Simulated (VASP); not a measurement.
Wanted: the native input for a VASP 6.6.1 run.

```
Task                   : single point
Functional             : PBE
Dispersion             : D3(BJ)
Potentials or basis    : VASP PAW PBE potentials, release 64 (W_sv, S, Se)
Cutoff                 : 400 eV
k mesh                 : 12 × 12 × 1
Occupations            : gaussian, width 0.02 eV
Spin                   : no spin polarisation
Dipole correction      : yes
Further INCAR settings : ALGO = Normal; EDIFF = 1e-06; NBANDS = 20; NELMDL = -8
```

The structure of WSeS lies in POSCAR:

```
WSeS
1.0
    3.2640000000      0.0000000000      0.0000000000
   -1.6320000000      2.8267069180      0.0000000000
    0.0000000000      0.0000000000     32.0000000000
W S Se
1 1 1
Direct
    0.0000000000      0.0000000000      0.5018806933
    0.3333333333      0.6666666667      0.5509274238
    0.3333333333      0.6666666667      0.4472399238
```

These files were run (other wordings do the same):

INCAR

```
PREC = Accurate ; ENCUT = 400
EDIFF = 1E-6 ; ISMEAR = 0
SIGMA = 0.02 ; LREAL = False
LASPH = True ; NELM = 120
ALGO = Normal ; ISIF = 2
LWAVE = False ; LCHARG = False
LDIPOL = True ; IDIPOL = 3
DIPOL = 0.5 0.5 0.500 ; GGA = PE
IVDW = 12 ; NBANDS = 20
GGA_COMPAT = False ; NELMDL = -8
```

KPOINTS

```
Automatic mesh
0
Gamma
  12 12 1
```

Potentials or basis: VASP PAW PBE potentials, release 64 (W_sv, S, Se).

The run is started by

```bash
$ cat potpaw_PBE.64/W_sv/POTCAR potpaw_PBE.64/S/POTCAR potpaw_PBE.64/Se/POTCAR > POTCAR
$ mpirun -np 1 vasp_std > vasp.out
```

Results of the run:

- Largest force: 0.745 eV/Å
- Band gap on the k mesh: 1.70 eV (least direct gap 1.73 eV)
- Dispersion energy per atom: -0.313 eV

Caveat: spin-orbit coupling is left out, which moves the levels of the heavy elements.

Run time: 4.2 min on 1 thread of Intel(R) Xeon(R) Processor (Emerald Rapids) (shared host), peak memory 0.38 GiB.
